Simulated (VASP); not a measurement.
Runs of VASP 6.6.1 on CsSnI3. The structure is that of space group Pm-3m (No. 221), or close to it. The cells are those of the table. 

```csv
level,cell,k mesh,smearing,grid for exact exchange (PRECFOCK),share of exact exchange,screening parameter,gap on the mesh (eV),pressure (GPa)
HSE06,"a = 6.241 Å, 5 atoms",2 × 2 × 2,gaussian 0.01 eV,Fast,0.25,0.2079 1/Å,(c),1.4
PBE,"a = 6.241 Å, 5 atoms",4 × 4 × 4,fermi-dirac 0.02 eV,-,-,-,0.38,0.5
PBE,"a = 6.054 Å, 5 atoms",4 × 4 × 4,fermi-dirac 0.02 eV,-,-,-,none,2.4
r2SCAN,"a = 6.054 Å, 5 atoms",4 × 4 × 4,fermi-dirac 0.02 eV,-,-,-,0.04,1.9
HSE06,"a = 6.054 Å, 5 atoms",2 × 2 × 2,fermi-dirac 0.02 eV,Fast,0.25,0.2079 1/Å,0.40,(b)
PBE,"a = 6.179, b = 6.179, c = 6.259 Å, 5 atoms",4 × 4 × 4,fermi-dirac 0.02 eV,-,-,-,0.24,(a)
r2SCAN,"a = 6.179, b = 6.179, c = 6.259 Å, 5 atoms",4 × 4 × 4,gaussian 0.01 eV,-,-,-,0.36,0.3
PBE,"a = 6.210, b = 6.210, c = 6.257 Å, 5 atoms",4 × 4 × 4,fermi-dirac 0.02 eV,-,-,-,0.31,(d)
```

Alike in all rows: task single point; potentials or basis VASP PAW PBE potentials, release 64 (Cs_sv, Sn_d, I); no spin polarisation; cutoff (eV) 520.

Q: Fill in the values left out.

A: (a) 0.8; (b) 3.7; (c) 0.85; (d) 0.6.

Caveats: some runs use coarse meshes; spin-orbit coupling is left out, which moves the levels of the heavy elements; semilocal functionals underestimate gaps, and a narrow one can read as zero (at least some runs); the PAW data sets were made with another functional, which shifts forces and pressure a little (at least some runs).

A k mesh can miss the band edges, and the runs leave out spin-orbit coupling on Cs, I, Sn.

A gap of «none» marks levels without a gap at the run's occupations.

Wall-clock times with 5 atoms in the input: PBE single point (4 runs), 94 s to 2.7 min each on one MPI rank of Intel Xeon Platinum 8259CL (Skylake/Cascade Lake); HSE06 single point (2 runs), 3.5 to 6.6 min each on one MPI rank of AMD EPYC 9R45 (Zen 5); r2SCAN single point (2 runs), 4.6 to 6.7 min each on one MPI rank of Intel Xeon Platinum 8259CL (Skylake/Cascade Lake). Launch command: `mpirun -np 1 vasp_std > vasp.out`. This isn't a like-for-like benchmark. The hosts were shared with other jobs.
